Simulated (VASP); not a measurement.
Here is a VASP 6.6.1 calculation.

The input INCAR:

```
ALGO = Normal
EDIFF = 1E-6
ENCUT = 520
GGA = PE
ISIF = 2
ISMEAR = 0
LASPH = T
LCHARG = T
LELF = T
LREAL = F
LVHAR = T
LWAVE = F
NBANDS = 33
NELM = 80
PREC = Accurate
SIGMA = 0.1
```

Contents of KPOINTS:

```
k-points
0
Gamma
  6 6 4
```

File POSCAR:

```
TiO2
1.0
    3.3921521869      0.0000000000      0.0000000000
    0.0000000000      3.3921521869      0.0000000000
    0.0000000000      0.0000000000      5.3109500296
Ti O
2 4
Direct
    0.5000000000      0.5000000000      0.5000000000
    0.0000000000      0.0000000000      0.0000000000
    0.0000000000      0.5000000000      0.6579786710
    0.5000000000      0.0000000000      0.8420213290
    0.5000000000      0.0000000000      0.3420213290
    0.0000000000      0.5000000000      0.1579786710
```

Potentials or basis: VASP PAW PBE potentials, release 64 (Ti_sv, O).

The run is started by

```bash
$ cat potpaw_PBE.64/Ti_sv/POTCAR potpaw_PBE.64/O/POTCAR > POTCAR
$ mpirun -np 1 vasp_std > vasp.out
```

Task: Predict the pressure.

Result: 0.7 GPa.

Task: What does it give for the band gap on the k mesh?

Result: 2.52 eV (least direct gap 2.54 eV).

Task: Predict the largest force.

Result: 0.057 eV/Å.

Stress tensor (GPa, compression positive):
```
0.65 0.00 0.00
0.00 0.65 0.00
0.00 0.00 0.83
```

A k mesh can miss the band edges.

Timing: the PBE single point behind this (6 atoms in its input) took 77 s (wall time) on one MPI rank of Intel Xeon 6975P-C (Granite Rapids). The host was shared, so the time is rough.
